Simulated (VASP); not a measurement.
# InSe in VASP: single point with PBEsol+D3(BJ)

Aim: the single point of InSe with PBEsol+D3(BJ).

Program: VASP 6.6.1. These are calculated values, not measurements. Logs are shortened: lines on timing, memory, paths and dates and some standing lists are left out, and cuts for length are marked.

### 1 The cell of the first run

The cell holds a slab with vacuum, 4 atoms: a = 3.977 Å, b = 3.977 Å, c = 30.310 Å, α = 90.00°, β = 90.00°, γ = 120.00°.

### 2 Single point, PBEsol+D3(BJ)

INCAR reads:

```
SYSTEM = InSe
ALGO = Normal ; DIPOL = 0.5 0.5 0.345
EDIFF = 1E-6 ; ENCUT = 400
GGA = PS ; GGA_COMPAT = .FALSE.
IDIPOL = 3 ; ISIF = 2
ISMEAR = 0 ; IVDW = 12
LASPH = .TRUE. ; LCHARG = .FALSE.
LDIPOL = .TRUE. ; LREAL = .FALSE.
LWAVE = .FALSE. ; NBANDS = 27
NELM = 120 ; NELMDL = -8
PREC = Accurate ; SIGMA = 0.04
```

KPOINTS reads:

```
k-points
0
G
  12 12 1
  0 0 0
```

POSCAR reads:

```
InSe
1.0
    3.9772942136      0.0000000000      0.0000000000
   -1.9886471068      3.4444378273      0.0000000000
    0.0000000000      0.0000000000     30.3100000000
Se In
2 2
Direct
    0.6666666667      0.3333333333      0.2571208510
    0.6666666667      0.3333333333      0.4325413981
    0.3333333333      0.6666666667      0.2995008263
    0.3333333333      0.6666666667      0.3903148012
```

Potentials or basis: VASP PAW PBE potentials, release 64 (Se, In_d).

Launch:

```sh
$ cat potpaw_PBE.64/Se/POTCAR potpaw_PBE.64/In_d/POTCAR > POTCAR
$ mpirun -np 1 vasp_std > vasp.out
```

OUTCAR:

```text
SYSTEM = InSe
   EDIFF = 1E-6
   ENCUT = 400
   GGA = PS
   ISIF = 2
   ISMEAR = 0
   IVDW = 12
   LASPH = .TRUE.
   LREAL = .FALSE.
   NELM = 120
   NELMDL = -8
   PREC = Accurate
 IVDW          = 12

 ion  position               nearest neighbor table
   1  0.667  0.333  0.257-   3 2.63   3 2.63   3 2.63
   2  0.667  0.333  0.433-   4 2.63   4 2.63   4 2.63
   3  0.333  0.667  0.300-   1 2.63   1 2.63   1 2.63   4 2.75
   4  0.333  0.667  0.390-   2 2.63   2 2.63   2 2.63   3 2.75

  LATTYP: Found a hexagonal cell.
 ALAT       =     3.9772942136
 C/A-ratio  =     7.6207588306

  Lattice vectors:

 A1 = (   3.9772942136,   0.0000000000,   0.0000000000)
 A2 = (  -1.9886471068,   3.4444378273,   0.0000000000)
 A3 = (   0.0000000000,   0.0000000000,  30.3100000000)

Analysis of symmetry for initial positions (statically):
=====================================================================
 Subroutine PRICEL returns:
 Original cell was already a primitive cell.

 Routine SETGRP: Setting up the symmetry group for a
 hexagonal supercell.

 Subroutine GETGRP returns: Found  6 space group operations
 (whereof  6 operations were pure point group operations)
 out of a pool of 24 trial point group operations.

The static configuration has the point symmetry C_3v.

Analysis of symmetry for dynamics (positions and initial velocities):
=====================================================================
 Subroutine PRICEL returns:
 Original cell was already a primitive cell.

 Routine SETGRP: Setting up the symmetry group for a
 hexagonal supercell.

 Subroutine GETGRP returns: Found  6 space group operations
 (whereof  6 operations were pure point group operations)
 out of a pool of 24 trial point group operations.

The dynamic configuration has the point symmetry C_3v.

 Subroutine INISYM returns: Found  6 space group operations
 (whereof  6 operations are pure point group operations),
 and found     1 'primitive' translations

----------------------------------------------------------------------------------------

                                     Primitive cell

  volume of cell :     415.2331

  direct lattice vectors                    reciprocal lattice vectors
     3.977294214  0.000000000  0.000000000     0.251427213  0.145161569  0.000000000
    -1.988647107  3.444437827  0.000000000     0.000000000  0.290323138  0.000000000
     0.000000000  0.000000000 30.310000000     0.000000000  0.000000000  0.032992412

[... 88 lines left out ...]
   ISYM   =      2    0-nonsym 1-usesym 2-fastsym
   POTIM  = 0.5000    time-step for ionic-motion
   TEBEG  =    0.0;   TEEND  =   0.0 temperature during run
   PSTRESS=    0.0 pullay stress
   NELECT =      38.0000    total number of electrons
   NUPDOWN=      -1.0000    fix difference up-down
   EMIN   =  10.00;   EMAX   =-10.00  energy-range for DOS
   EFERMI =   0.00;   METHOD = LEGACY
   ISMEAR =     0;   SIGMA  =   0.04  broadening in eV -4-tet -1-fermi 0-gaus
   EFERMI_NEDOS =   21; number of points for ismear=-14 and -15
   IALGO  =     38    algorithm
   IMIX   =      4    mixing-type and parameters
     AMIX     =   0.40;   BMIX     =  1.00
     AMIX_MAG =   1.60;   BMIX_MAG =  1.00
  volume/ion in A,a.u.               =     103.81       700.53
  Fermi-wavevector in a.u.,A,eV,Ry     =   0.737743  1.394133  7.405180  0.544265
  Thomas-Fermi vector in A             =   1.831499
   LORBIT       =      0    0 simple, 1 ext, 2 COOP (PROOUT), +10 PAW based schemes
   GGA     = PS    functional components
   LHFCALC =     F    Hartree Fock is set to
   AEXX    =    0.0000 exact exchange contribution
   IVDW    =    12    specifies the selected vdW correction
   LEPSILON=     F    determine dielectric tensor
   LRPA    =     F    only Hartree local field effects (RPA)
 non-spin polarized calculation
 Gauss-broadening in eV      SIGMA  =   0.04
  energy-cutoff  :      400.00
  volume of cell :      415.23
 maximum number of plane-waves:      7611
 NGX is ok and might be reduce to    28
   NGX = 13   NGY = 13   NGZ = 99

 dipolmoment           0.000000      0.000000      0.000000 electrons x Angstroem

 number of electron      38.0000011 magnetization

 dipolmoment           0.000000      0.000000     -0.000778 electrons x Angstroem

 Free energy of the ion-electron system (eV)
  ---------------------------------------------------
  ext. energy  EPLUGINS =         0.00000000
  ---------------------------------------------------
  free energy    TOTEN  =       -15.55384478 eV

  energy without entropy =      -15.55384478  energy(sigma->0) =      -15.55384478

 E-fermi :  -3.2474     XC(G=0):  -2.8498

 val. band max:       -3.4213587804   @ k =   0.0833   0.0833   0.0000
 cond. band min:      -1.7180611254   @ k =   0.0000   0.0000   0.0000
 fundamental gap:      1.7032976550
 Fermi energy:        -3.2474495877

 k-point     1 :       0.0000    0.0000    0.0000
  band No.  band energies     occupation
      1     -17.4107      2.00000
      2     -17.1998      2.00000
      3     -17.1998      2.00000
      4     -17.1042      2.00000
      5     -17.1042      2.00000
      6     -17.0943      2.00000
[... 559 lines left out ...]
     26       4.2943      0.00000
     27       4.6732      0.00000

------------------------ aborting loop because EDIFF is reached ----------------------------------------

 vacuum level on the upper side and lower side of the slab       (xc-potential included)        -0.014        -0.004

 Edisp (eV)   -0.82508

 E8    (eV) :    -0.5803

  FORCE on cell =-STRESS in cart. coord.  units (eV):
  Direction    XX          YY          ZZ          XY          YZ          ZX
  --------------------------------------------------------------------------------------
  -------------------------------------------------------------------------------------
  Total      -0.34810    -0.34810     0.10540     0.00000     0.00000     0.00000
  in kB      -1.34313    -1.34313     0.40667     0.00000     0.00000     0.00000
  external pressure =       -0.76 kB  Pullay stress =        0.00 kB

 VOLUME and BASIS-vectors are now :
 -----------------------------------------------------------------------------
  energy-cutoff  :      400.00
  volume of cell :      415.23
      direct lattice vectors                 reciprocal lattice vectors
     3.977294214  0.000000000  0.000000000     0.251427213  0.145161569  0.000000000
    -1.988647107  3.444437827  0.000000000     0.000000000  0.290323138  0.000000000
     0.000000000  0.000000000 30.310000000     0.000000000  0.000000000  0.032992412

 POSITION                                       TOTAL-FORCE (eV/Angst)
 -----------------------------------------------------------------------------------
      1.98865      1.14815      7.79333         0.000000     -0.000000     -0.027133
      1.98865      1.14815     13.11033         0.000000      0.000000      0.059442
     -0.00000      2.29629      9.07787        -0.000000     -0.000000      0.012026
     -0.00000      2.29629     11.83044         0.000000     -0.000000     -0.044335
 -----------------------------------------------------------------------------------
    total drift:                                0.000001     -0.000001      0.000345

  FREE ENERGIE OF THE ION-ELECTRON SYSTEM (eV)
  ---------------------------------------------------
  free  energy   TOTEN  =       -16.3789228318 eV

  energy  without entropy=      -16.3789228317  energy(sigma->0) =      -16.37892283

 vacuum level on the upper side and lower side of the slab         2.570         2.580
```

OSZICAR:

```text
N       E                     dE             d eps       ncg     rms          rms(c)
DAV:   1     0.276460864554E+03    0.27646E+03   -0.13570E+04  1154   0.908E+02
DAV:   2     0.153430504043E+02   -0.26112E+03   -0.25637E+03  1200   0.262E+02
DAV:   3    -0.149878761050E+02   -0.30331E+02   -0.30094E+02  1337   0.113E+02
DAV:   4    -0.159996278770E+02   -0.10118E+01   -0.10106E+01  1272   0.255E+01
[... 17 lines left out ...]
DAV:  22    -0.155538319113E+02   -0.69768E-05   -0.15631E-07   971   0.239E-03    0.784E-04
DAV:  23    -0.155538399388E+02   -0.80275E-05   -0.17831E-07   893   0.229E-03    0.592E-04
DAV:  24    -0.155538430021E+02   -0.30633E-05   -0.69434E-08   886   0.183E-03    0.289E-04
DAV:  25    -0.155538440175E+02   -0.10154E-05   -0.14755E-08   835   0.783E-04    0.211E-04
DAV:  26    -0.155538447753E+02   -0.75778E-06   -0.13574E-08   812   0.682E-04
   1 F= -.16378923E+02 E0= -.16378923E+02  d E =-.109106E-10
```

Run time: 8 min. Hardware: 1 thread of Intel Xeon 8259CL, shared host; peak memory 0.48 GiB.

What came out:

- Free energy: -16.3789 eV
- Largest force: 0.059 eV/Å
- Band gap on the k mesh: 1.70 eV (least direct gap 1.78 eV)
- Dispersion energy per atom: -0.206 eV

Forces in eV/Å, atoms in the order of the input:
```
Se   0.000  0.000 -0.027
Se   0.000  0.000  0.059
In   0.000  0.000  0.012
In   0.000  0.000 -0.044
```

Caveat: the PAW data sets were made with another functional, which shifts forces and pressure a little; spin-orbit coupling is left out, which moves the levels of the heavy elements.
